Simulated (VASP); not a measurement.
**Rh: single point with RPBE**

Crystal: Rh.

```
CELL_PARAMETERS angstrom
0.00000 1.84751 1.84751
1.84751 0.00000 1.84751
1.84751 1.84751 0.00000
ATOMIC_POSITIONS crystal
Rh 0.00000 0.00000 0.00000
```

| Property | Result |
| --- | --- |
| Program | VASP 6.6.1 |
| Task | single point |
| Functional | RPBE |
| Potentials or basis | VASP PAW PBE potentials, release 64 (Rh_pv) |
| Cutoff | 500 eV |
| k mesh | 23 × 23 × 23 |
| Occupations | fermi-dirac, width 0.1 eV |
| Spin | no spin polarisation |
| Dipole correction | no |
| Further INCAR settings | ALGO = Normal; EDIFF = 1e-06; NBANDS = 14 |

The pressure is 42.3 GPa and the band gap on the k mesh is zero (an odd number of electrons rules out a gap without spin polarisation).

Levels at points of the mesh, in eV from the Fermi level:
```tsv
k point	band 4	band 5	band 6	band 7	band 8	band 9	band 10	band 11
(0.00, 0.00, 0.00)	-8.56	-3.50	-3.50	-3.50	-1.12	-1.12	15.91	20.35
```

Wall time 46 s on 1 thread of Intel Xeon 8481C, with other jobs on the host, peak memory 0.17 GiB.

Caveat: the cell stands under pressure; the PAW data sets were made with another functional, which shifts forces and pressure a little.
